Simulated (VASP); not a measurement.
# K2Ge (P6/mmm) in VASP: notebook

Runs on K2Ge. Level: PBE. Tasks: single point.

Program: VASP 6.6.1. These are calculated values, not measurements. Logs are shortened: lines on timing, memory, paths and dates and some standing lists are left out, and cuts for length are marked.

## 1. The cell of the first run

Symmetry: P6/mmm, No. 191, hexagonal system. The conventional cell has a = 4.733 Å, b = 4.733 Å, c = 4.747 Å, α = 90.00°, β = 90.00°, γ = 120.00°. Within 3.7 Å of K (site symmetry -6m2) lie 3 K at 2.73 Å and 6 Ge at 3.62 Å. Within 4.8 Å of Ge (site symmetry 6/mmm) lie 12 K at 3.62 Å and 8 Ge at 4.73 to 4.75 Å.

The cell was generated, and may not be a known phase.

## 2. Single point, PBE

INCAR reads:

```
SYSTEM = K2Ge
ALGO = All ; EDIFF = 1E-6
ENCUT = 620 ; GGA = PE
GGA_COMPAT = .False. ; ISEARCH = 1
ISIF = 2 ; ISMEAR = 0
KPAR = 4 ; LASPH = .True.
LCHARG = .False. ; LREAL = .False.
LWAVE = .False. ; NBANDS = 23
NELM = 300 ; PREC = Accurate
SIGMA = 0.1
```

KPOINTS reads:

```
k-points
0
Gamma
  6 6 4
  0 0 0
```

POSCAR reads:

```
K2Ge
1.0
    4.7326787300      0.0000000000      0.0000000000
   -2.3663393700      4.0986200100      0.0000000000
    0.0000000000      0.0000000000      4.7468917600
K Ge
2 1
Direct
    0.6666666700      0.3333333300      0.5000000000
    0.3333333300      0.6666666700      0.5000000000
    0.0000000000      0.0000000000      0.0000000000
```

Potentials or basis: VASP PAW PBE potentials, release 64 (K_sv, Ge_d).

The run is started by

```
cat potpaw_PBE.64/K_sv/POTCAR potpaw_PBE.64/Ge_d/POTCAR > POTCAR
mpirun -np 4 vasp_std > vasp.out
```

OUTCAR:

```text
SYSTEM = K2Ge
   EDIFF = 1E-6
   ENCUT = 620
   GGA = PE
   ISIF = 2
   ISMEAR = 0
   LASPH = .True.
   LREAL = .False.
   NELM = 300
   PREC = Accurate

 ion  position               nearest neighbor table
   1  0.667  0.333  0.500-   2 2.73   2 2.73   2 2.73
   2  0.333  0.667  0.500-   1 2.73   1 2.73   1 2.73
   3  0.000  0.000  0.000-

  LATTYP: Found a hexagonal cell.
 ALAT       =     4.7326787300
 C/A-ratio  =     1.0030031681

  Lattice vectors:

 A1 = (   4.7326787300,   0.0000000000,   0.0000000000)
 A2 = (  -2.3663393700,   4.0986200100,   0.0000000000)
 A3 = (   0.0000000000,   0.0000000000,   4.7468917600)

Analysis of symmetry for initial positions (statically):
=====================================================================
 Subroutine PRICEL returns:
 Original cell was already a primitive cell.

 Routine SETGRP: Setting up the symmetry group for a
 hexagonal supercell.

 Subroutine GETGRP returns: Found 24 space group operations
 (whereof 24 operations were pure point group operations)
 out of a pool of 24 trial point group operations.

The static configuration has the point symmetry D_6h.

Analysis of symmetry for dynamics (positions and initial velocities):
=====================================================================
 Subroutine PRICEL returns:
 Original cell was already a primitive cell.

 Routine SETGRP: Setting up the symmetry group for a
 hexagonal supercell.

 Subroutine GETGRP returns: Found 24 space group operations
 (whereof 24 operations were pure point group operations)
 out of a pool of 24 trial point group operations.

The dynamic configuration has the point symmetry D_6h.

 Subroutine INISYM returns: Found 24 space group operations
 (whereof 24 operations are pure point group operations),
 and found     1 'primitive' translations

----------------------------------------------------------------------------------------

                                     Primitive cell

  volume of cell :      92.0776

  direct lattice vectors                    reciprocal lattice vectors
     4.732678730  0.000000000  0.000000000     0.211296827  0.121992280  0.000000000
    -2.366339370  4.098620010  0.000000000     0.000000000  0.243984560  0.000000000
     0.000000000  0.000000000  4.746891760     0.000000000  0.000000000  0.210664167

  length of vectors
     4.732678730  4.732678734  4.746891760     0.243984560  0.243984560  0.210664167

  position of ions in fractional coordinates (direct lattice)
     0.666666670  0.333333330  0.500000000
     0.333333330  0.666666670  0.500000000
     0.000000000  0.000000000  0.000000000

  ion indices of the primitive-cell ions
   primitive index   ion index
                 1           1
                 2           2
                 3           3

----------------------------------------------------------------------------------------

 KPOINTS: k-points

Automatic generation of k-mesh.
 Grid dimensions read from file:
 generate k-points for:    6    6    4

 Generating k-lattice:

  Cartesian coordinates                     Fractional coordinates (reciprocal lattice)
     0.035216138  0.020332047  0.000000000     0.166666667  0.000000000  0.000000000
     0.000000000  0.040664093  0.000000000     0.000000000  0.166666667  0.000000000
     0.000000000  0.000000000  0.052666042     0.000000000  0.000000000  0.250000000

  Length of vectors
     0.040664093  0.040664093  0.052666042

  Shift w.r.t. Gamma in fractional coordinates (k-lattice)
     0.000000000  0.000000000  0.000000000

 Subroutine IBZKPT returns following result:
 ===========================================

 Found     21 irreducible k-points:

 Following reciprocal coordinates:
            Coordinates               Weight
  0.000000  0.000000  0.000000      1.000000
  0.166667 -0.000000  0.000000      6.000000
  0.333333  0.000000  0.000000      6.000000
  0.500000 -0.000000  0.000000      3.000000
  0.166667  0.166667  0.000000      6.000000
  0.333333  0.166667  0.000000     12.000000
[... 13 lines left out ...]
  0.333333  0.166667  0.500000     12.000000
  0.333333  0.333333  0.500000      2.000000
   k-points           NKPTS =     21   k-points in BZ     NKDIM =     21   number of bands    NBANDS=     23
   number of dos      NEDOS =    301   number of ions     NIONS =      3
   total plane-waves  NPLWV =  64000
   dimension x,y,z NGX =    40 NGY =   40 NGZ =   40
   dimension x,y,z NGXF=    80 NGYF=   80 NGZF=   80
   ions per type =               2   1
   NGX,Y,Z   is equivalent  to a cutoff of  14.05, 14.05, 14.01 a.u.
   NGXF,Y,Z  is equivalent  to a cutoff of  28.10, 28.10, 28.02 a.u.
 SYSTEM =  K2Ge
   PREC   = accura    normal or accurate (medium, high low for compatibility)
   ISTART =      0    job   : 0-new  1-cont  2-samecut
   ICHARG =      2    charge: 1-file 2-atom 10-const
   ISPIN  =      1    spin polarized calculation?
   LNONCOLLINEAR =      F non collinear calculations
   LSORBIT =      F    spin-orbit coupling
   LASPH  =      T    aspherical Exc in radial PAW
   ENCUT  =  620.0 eV  45.57 Ry    6.75 a.u.   9.61  9.61  9.64*2*pi/ulx,y,z
   NELM   =    300;   NELMIN=  2; NELMDL= -5     # of ELM steps
   EDIFF  = 0.1E-05   stopping-criterion for ELM
   LREAL  =      F    real-space projection
   EDIFFG = 0.1E-04   stopping-criterion for IOM
   NSW    =      0    number of steps for IOM
   IBRION =     -1    ionic relax: 0-MD 1-quasi-New 2-CG
   NFREE  =      0    steps in history (QN), initial steepest desc. (CG)
   ISIF   =      2    stress and relaxation
   ISYM   =      2    0-nonsym 1-usesym 2-fastsym
   POTIM  = 0.5000    time-step for ionic-motion
   TEBEG  =    0.0;   TEEND  =   0.0 temperature during run
   PSTRESS=    0.0 pullay stress
   NELECT =      32.0000    total number of electrons
   NUPDOWN=      -1.0000    fix difference up-down
   EMIN   =  10.00;   EMAX   =-10.00  energy-range for DOS
   EFERMI =   0.00;   METHOD = LEGACY
   ISMEAR =     0;   SIGMA  =   0.10  broadening in eV -4-tet -1-fermi 0-gaus
   EFERMI_NEDOS =   21; number of points for ismear=-14 and -15
   IALGO  =     58    algorithm
   IMIX   =      4    mixing-type and parameters
     AMIX     =   0.40;   BMIX     =  1.00
     AMIX_MAG =   1.60;   BMIX_MAG =  1.00
  volume/ion in A,a.u.               =      30.69       207.12
  Fermi-wavevector in a.u.,A,eV,Ry     =   1.150995  2.175065 18.024859  1.324790
  Thomas-Fermi vector in A             =   2.287656
   LORBIT       =      0    0 simple, 1 ext, 2 COOP (PROOUT), +10 PAW based schemes
   GGA     = PE    functional components
   LHFCALC =     F    Hartree Fock is set to
   AEXX    =    0.0000 exact exchange contribution
   IVDW    =     0    specifies the selected vdW correction
   LEPSILON=     F    determine dielectric tensor
   LRPA    =     F    only Hartree local field effects (RPA)
 non-spin polarized calculation
 Gauss-broadening in eV      SIGMA  =   0.10
  energy-cutoff  :      620.00
  volume of cell :       92.08
 maximum number of plane-waves:      3259
 NGX is ok and might be reduce to    40

 number of electron      32.0000000 magnetization

 Free energy of the ion-electron system (eV)
  ---------------------------------------------------
  ext. energy  EPLUGINS =         0.00000000
  ---------------------------------------------------
  free energy    TOTEN  =        -4.72462548 eV

  energy without entropy =       -4.71719815  energy(sigma->0) =       -4.72091181

 E-fermi :   1.9022     XC(G=0):  -8.4509

 val. band max:        1.7977760382   @ k =   0.3333   0.1667   0.0000
 cond. band min:       1.9196387164   @ k =   0.5000  -0.0000   0.5000
 fundamental gap:      0.1218626782
 Fermi energy:         1.9022479848

 k-point     1 :       0.0000    0.0000    0.0000
  band No.  band energies     occupation
      1     -30.2981      2.00000
      2     -29.5253      2.00000
      3     -22.1247      2.00000
      4     -22.1247      2.00000
      5     -22.1031      2.00000
      6     -22.1031      2.00000
[... 15 lines left out ...]
     22       7.6809      0.00000
     23       7.6980      0.00000

 k-point     2 :       0.1667   -0.0000    0.0000
  band No.  band energies     occupation
      1     -30.2555      2.00000
      2     -29.5744      2.00000
      3     -22.1247      2.00000
      4     -22.1246      2.00000
      5     -22.1032      2.00000
      6     -22.1031      2.00000
[... 15 lines left out ...]
     22       6.4134      0.00000
     23       6.9533      0.00000

 k-point     3 :       0.3333    0.0000    0.0000
  band No.  band energies     occupation
      1     -30.1439      2.00000
      2     -29.6987      2.00000
      3     -22.1246      2.00000
      4     -22.1242      2.00000
      5     -22.1034      2.00000
      6     -22.1031      2.00000
[... 15 lines left out ...]
     22       6.5284      0.00000
     23       6.6841      0.00000

 k-point     4 :       0.5000   -0.0000    0.0000
  band No.  band energies     occupation
      1     -30.0528      2.00000
      2     -29.7962      2.00000
      3     -22.1246      2.00000
      4     -22.1240      2.00000
      5     -22.1034      2.00000
      6     -22.1032      2.00000
[... 15 lines left out ...]
     22       6.6769      0.00000
     23       7.2398      0.00000

 k-point     5 :       0.1667    0.1667    0.0000
  band No.  band energies     occupation
      1     -30.1769      2.00000
      2     -29.6626      2.00000
      3     -22.1246      2.00000
      4     -22.1243      2.00000
      5     -22.1033      2.00000
      6     -22.1031      2.00000
[... 356 lines left out ...]
 k-point    19 :       0.1667    0.1667    0.5000
  band No.  band energies     occupation
      1     -30.1756      2.00000
      2     -29.6617      2.00000
      3     -22.1247      2.00000
      4     -22.1243      2.00000
      5     -22.1034      2.00000
      6     -22.1033      2.00000
[... 15 lines left out ...]
     22       7.3084      0.00000
     23       7.7992      0.00000

 k-point    20 :       0.3333    0.1667    0.5000
  band No.  band energies     occupation
      1     -30.0517      2.00000
      2     -29.7951      2.00000
      3     -22.1246      2.00000
      4     -22.1241      2.00000
      5     -22.1034      2.00000
      6     -22.1033      2.00000
[... 15 lines left out ...]
     22       7.7546      0.00000
     23       7.9961      0.00000

 k-point    21 :       0.3333    0.3333    0.5000
  band No.  band energies     occupation
      1     -29.9250      2.00000
      2     -29.9250      2.00000
      3     -22.1243      2.00000
      4     -22.1243      2.00000
      5     -22.1034      2.00000
      6     -22.1034      2.00000
[... 15 lines left out ...]
     22       7.5860      0.00000
     23       7.5874      0.00000

------------------------ aborting loop because EDIFF is reached ----------------------------------------

  FORCE on cell =-STRESS in cart. coord.  units (eV):
  Direction    XX          YY          ZZ          XY          YZ          ZX
  --------------------------------------------------------------------------------------
  -------------------------------------------------------------------------------------
  Total        4.4476328      4.4476328     -2.4754833     -0.0000000      0.0000000      0.0000000
  in kB       77.3901156     77.3901157    -43.0741367     -0.0000001      0.0000000      0.0000000
  external PRESSURE =      37.2353649 kB  Pullay stress =       0.0000000 kB

 VOLUME and BASIS-vectors are now :
 -----------------------------------------------------------------------------
  energy-cutoff  :      620.00
  volume of cell :       92.08
      direct lattice vectors                 reciprocal lattice vectors
     4.732678730  0.000000000  0.000000000     0.211296827  0.121992280  0.000000000
    -2.366339370  4.098620010  0.000000000     0.000000000  0.243984560  0.000000000
     0.000000000  0.000000000  4.746891760     0.000000000  0.000000000  0.210664167

 POSITION                                       TOTAL-FORCE (eV/Angst)
 -----------------------------------------------------------------------------------
      2.36634      1.36621      2.37345        -0.000000      0.000000      0.000000
     -0.00000      2.73241      2.37345         0.000000     -0.000000     -0.000000
      0.00000      0.00000      0.00000        -0.000000      0.000000      0.000000
 -----------------------------------------------------------------------------------
    total drift:                               -0.000000      0.000000      0.000000

  FREE ENERGIE OF THE ION-ELECTRON SYSTEM (eV)
  ---------------------------------------------------
  free  energy   TOTEN  =        -4.7246254753 eV

  energy  without entropy=       -4.7171982042  energy(sigma->0) =       -4.72091184
```

Run time: 36 s. Hardware: 4 MPI ranks of Intel Xeon Platinum 8259CL at 2.50GHz (Skylake/Cascade Lake), shared host; peak memory 0.29 GiB.

What came out:

```yaml
Free_energy: -4.7246 eV
Pressure: 3.7 GPa
Band_gap_on_the_k_mesh: zero (bands 16 and 17 overlap by 1.76 eV)
```

Stress tensor (GPa, compression positive):
```
 7.74  0.00  0.00
 0.00  7.74  0.00
 0.00  0.00 -4.31
```

Caveat: the stress differs along the axes, from -4 to 8 GPa.

## 3. Single point, PBE

This run uses another cell than the first one, of 33.67 Å³/atom.

INCAR reads:

```
SYSTEM = K2Ge
PREC     = Accurate       ! precision mode
ENCUT    = 500            ! plane-wave cutoff, eV
EDIFF    = 1E-6           ! SCF threshold, eV
ISMEAR   = 0              ! smearing method
SIGMA    = 0.1            ! smearing width, eV
LREAL    = .False.        ! projectors in reciprocal space
LASPH    = .True.         ! aspherical terms in the spheres
NELM     = 120            ! most SCF steps
ALGO     = Normal         ! electronic algorithm
ISIF     = 2              ! what is computed and relaxed
LWAVE    = .False.        ! write WAVECAR
LCHARG   = .False.        ! write CHGCAR
GGA      = PE             ! functional
NBANDS   = 23             ! bands
GGA_COMPAT= .False.
```

KPOINTS reads:

```
regular mesh
0
Gamma
  12 12 10
  0 0 0
```

POSCAR reads:

```
K2Ge
1.0
    5.8372108739      0.0000000036      0.0000000000
   -2.9186054401      5.0551729023      0.0000000000
    0.0000000000      0.0000000000      3.4233698881
K Ge
2 1
Direct
    0.6666666667      0.3333333333      0.5000000000
    0.3333333333      0.6666666667      0.5000000000
    0.0000000000      0.0000000000      0.0000000000
```

Potentials or basis: VASP PAW PBE potentials, release 64 (K_sv, Ge_d).

The run is started by

```
cat potpaw_PBE.64/K_sv/POTCAR potpaw_PBE.64/Ge_d/POTCAR > POTCAR
mpirun -np 1 vasp_std > vasp.out
```

Wall time 6.6 min (1 thread of Intel Xeon 8259CL, shared host); peak memory 0.4 GiB.

The run converged. Its results:

```
Free energy            : -5.9998 eV
Pressure               : 0.0 GPa
Band gap on the k mesh : zero (bands 16 and 17 overlap by 0.92 eV)
```

Levels at points of the mesh, in eV from the Fermi level:
| k point | band 13 | band 14 | band 15 | band 16 | band 17 | band 18 | band 19 | band 20 |
| --- | --- | --- | --- | --- | --- | --- | --- | --- |
| (0.00, 0.00, 0.00) | -14.72 | -7.76 | -0.67 | -0.67 | 0.46 | 3.33 | 3.33 | 3.61 |
| (0.50, 0.00, 0.00) | -14.75 | -7.57 | -1.92 | -0.61 | 1.27 | 3.51 | 3.79 | 4.17 |
| (0.00, 0.00, 0.50) | -14.75 | -6.21 | -1.84 | 0.75 | 0.75 | 2.40 | 2.40 | 3.59 |
| (0.50, 0.00, 0.50) | -14.70 | -6.23 | -1.50 | 0.06 | 0.06 | 2.74 | 2.90 | 4.35 |

The gap in the log of VASP goes by the Fermi energy; the results here count the filled bands.